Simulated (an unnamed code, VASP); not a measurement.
# GeCl5 in VASP and in the unnamed code

File INCAR:

```
SYSTEM = GeCl5
PREC = Accurate
ENCUT = 600
EDIFF = 1E-6
ISMEAR = 0
SIGMA = 0.1
LREAL = .False.
LASPH = .True.
NELM = 60
ALGO = Normal
ISIF = 3
LWAVE = .False.
LCHARG = .False.
GGA = PE
IBRION = 2
NSW = 90
EDIFFG = -0.04
```

The input KPOINTS:

```
Automatic mesh
0
Gamma
  4 4 4
  0 0 0
```

File POSCAR:

```
GeCl5
1.0
    0.0000000000      4.3427092000      4.3427092000
    4.3427092000      0.0000000000      4.3427092000
    4.3427092000      4.3427092000      0.0000000000
Ge Cl
1 5
Direct
    0.0000000000      0.0000000000      0.0000000000
    0.1250000000      0.6250000000      0.6250000000
    0.6250000000      0.6250000000      0.6250000000
    0.6250000000      0.1250000000      0.6250000000
    0.6250000000      0.6250000000      0.1250000000
    0.2500000000      0.2500000000      0.2500000000
```

Input for the unnamed code:

```yaml
crystal:
  lattice:
    - [0.0, 4.3427092, 4.3427092]
    - [4.3427092, 0.0, 4.3427092]
    - [4.3427092, 4.3427092, 0.0]
  atoms:
    - { symbol: Ge, position: [0.0, 0.0, 0.0] }
    - { symbol: Cl, position: [0.125, 0.625, 0.625] }
    - { symbol: Cl, position: [0.625, 0.625, 0.625] }
    - { symbol: Cl, position: [0.625, 0.125, 0.625] }
    - { symbol: Cl, position: [0.625, 0.625, 0.125] }
    - { symbol: Cl, position: [0.25, 0.25, 0.25] }
basis:
  ecutwfc: 420
kpoints:
  mp_grid: { grid: [4, 4, 4] }
hamiltonian:
  xc: pbe
scf:
  occupations: { method: gaussian, width: 0.1 }
  lower_state_search: "off"
output:
  forces: true
  stress: true
  eigenvalues: true
relax:
  adjacent_minimum: "off"
  f_tol: 0.04
  max_steps: 70
  cell: { stress_tol: 0.4 }
```

Change from the starting cell: species swapped into the Be5Au type (F-43m, No. 216).

Alike in both runs: task relaxation of cell and atoms; functional PBE; k mesh 4 × 4 × 4; occupations gaussian, width 0.1 eV; no spin polarisation.

|  | VASP | unnamed code |
| --- | --- | --- |
| version | VASP 6.6.1 | unnamed code |
| potentials or method | VASP PAW PBE potentials, release 64 (Ge_d, Cl), cutoff 600 eV | scalar-relativistic, plane waves, PAW |
| valence electrons in the cell | 49 | 49 |

The unnamed code gave:

| Property | Result |
| --- | --- |
| gap on the k mesh at the Fermi level, each at its own relaxed structure (eV) | none |
| relaxed volume (Å³/atom) | 22.15 |
| relaxed cell length with the largest relative difference (Å) | 5.728 |

Task: What did VASP give for the same quantities?

Result: gap on the k mesh at the Fermi level, each at its own relaxed structure (eV): none; relaxed volume (Å³/atom): 22.11; relaxed cell length with the largest relative difference (Å): 5.725.

A gap of «none» marks a metal or a gap that the smearing closes.

Noted on VASP's run: the volume moved by over 15 %.

Cost of the runs:

|  | VASP | unnamed code |
| --- | --- | --- |
| wall time | not given | 46 s |
| run on | 1 core | 1 thread |
| processor | Intel Xeon 6975P-C (Granite Rapids) | Intel Xeon at 2.5 GHz (Skylake/Cascade Lake) |
| launch command | `mpirun -np 1 vasp_std > vasp.out` | `dft run input.yaml --threads 1 --pin off --max-ram 2560MiB --backend cpu --events-out ev --progress --plain --runs-dir out` |

Each time is that of a single run on a shared host, so it is rough. The unnamed code's time covers its whole relaxation, of 6 steps. The unnamed code was a development build. These times show the scale of the cost.
